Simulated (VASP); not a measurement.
Wanted: the native input for a VASP 6.6.1 run.

```yaml
Task: single point
Functional: LDA
Potentials_or_basis: VASP PAW LDA potentials, release 64 (Mo_sv)
Cutoff: 500 eV
k_mesh: 19 × 19 × 19
Occupations: fermi-dirac, width 0.05 eV
Spin: no spin polarisation
Dipole_correction: no
Further_INCAR_settings: ALGO = Normal; EDIFF = 1e-06; NBANDS = 13
```

The structure of Mo lies in POSCAR:

```
Mo
1.0
   -1.5555326761      1.5555326761      1.5555326761
    1.5555326761     -1.5555326761      1.5555326761
    1.5555326761      1.5555326761     -1.5555326761
Mo
1
Direct
    0.0000000000      0.0000000000      0.0000000000
```

One way to write it, as run:

INCAR

```
ALGO = Normal ; EDIFF = 1E-6
ENCUT = 500 ; GGA = CA
GGA_COMPAT = F ; ISIF = 2
ISMEAR = -1 ; LASPH = T
LCHARG = T ; LELF = T
LREAL = F ; LVHAR = T
LWAVE = F ; NBANDS = 13
NELM = 120 ; PREC = Accurate
SIGMA = 0.05
```

KPOINTS

```
k-points
0
Gamma
  19 19 19
```

Potentials or basis: VASP PAW LDA potentials, release 64 (Mo_sv).

The run is started by

```bash
$ cat potpaw_LDA.64/Mo_sv/POTCAR > POTCAR
$ mpirun -np 1 vasp_std > vasp.out
```

It gave:

* Pressure: 1.2 GPa
* Band gap on the k mesh: zero (bands 7 and 8 overlap by 5.48 eV)

Run time: 24 s on 1 thread of Intel(R) Xeon(R) Processor (Emerald Rapids), with other jobs on the host, peak memory 0.15 GiB.
